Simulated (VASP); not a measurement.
Input of a VASP 6.6.1 run:

The input POSCAR:

```
TePtS
1.0
    3.8426175037      0.0000000000      0.0000000000
   -1.9213087518      3.3445270103      0.0000000000
    0.0000000000      0.0000000000     30.5757022432
Pt S Te
1 1 1
Direct
    0.3364843979      0.6729687959      0.2941398596
    0.6622558928      0.3245117856      0.3378289784
    0.6679263759      0.3358527518      0.2510852873
```

File INCAR.step1:

```
SYSTEM = TePtS
PREC = Accurate ; ENCUT = 520
EDIFF = 1E-5 ; ISMEAR = 0
SIGMA = 0.01 ; LREAL = .False.
LASPH = .True. ; NELM = 60
ALGO = Normal ; ISIF = 2
LWAVE = .True. ; LCHARG = .False.
LDIPOL = .True. ; IDIPOL = 3
DIPOL = 0.5 0.5 0.294 ; NBANDS = 18
GGA = PE ; KPAR = 4
```

Contents of INCAR.step2:

```
SYSTEM = TePtS
PREC = Accurate ; ENCUT = 520
EDIFF = 1E-6 ; ISMEAR = 0
SIGMA = 0.01 ; LREAL = .False.
LASPH = .True. ; NELM = 60
ALGO = Normal ; ISIF = 2
LWAVE = .False. ; LCHARG = .False.
LDIPOL = .True. ; IDIPOL = 3
DIPOL = 0.5 0.5 0.294 ; GGA = PE
LHFCALC = .True. ; HFSCREEN = 0.2079
PRECFOCK = Normal ; NBANDS = 18
ISTART = 1 ; KPAR = 4
```

Contents of KPOINTS:

```
Automatic mesh
0
Gamma
  6 6 1
  0 0 0
```

Potentials or basis: VASP PAW PBE potentials, release 64 (Pt, S, Te).

Launch:

```console
$ cat potpaw_PBE.64/Pt/POTCAR potpaw_PBE.64/S/POTCAR potpaw_PBE.64/Te/POTCAR > POTCAR
$ cp INCAR.step1 INCAR
$ mpirun -np 4 vasp_std > vasp.out
$ cp INCAR.step2 INCAR
$ mpirun -np 4 vasp_std > vasp.out
```

(1) Estimate the largest force.

(2) Estimate the band gap on the k mesh.

## Answers

(1) 0.482 eV/Å.

(2) 0.79 eV (least direct gap 1.16 eV).

Caveat: the cell differs from its parent crystal (uniaxial x strain -0.5%); the PAW data sets were made with another functional, which shifts forces and pressure a little; spin-orbit coupling is left out, which moves the levels of the heavy elements.

Timing: the HSE06 single point behind this (3 atoms in its input) needed 23 min of wall time on 4 MPI ranks of virtual AMD Turin. The host was shared with other jobs.
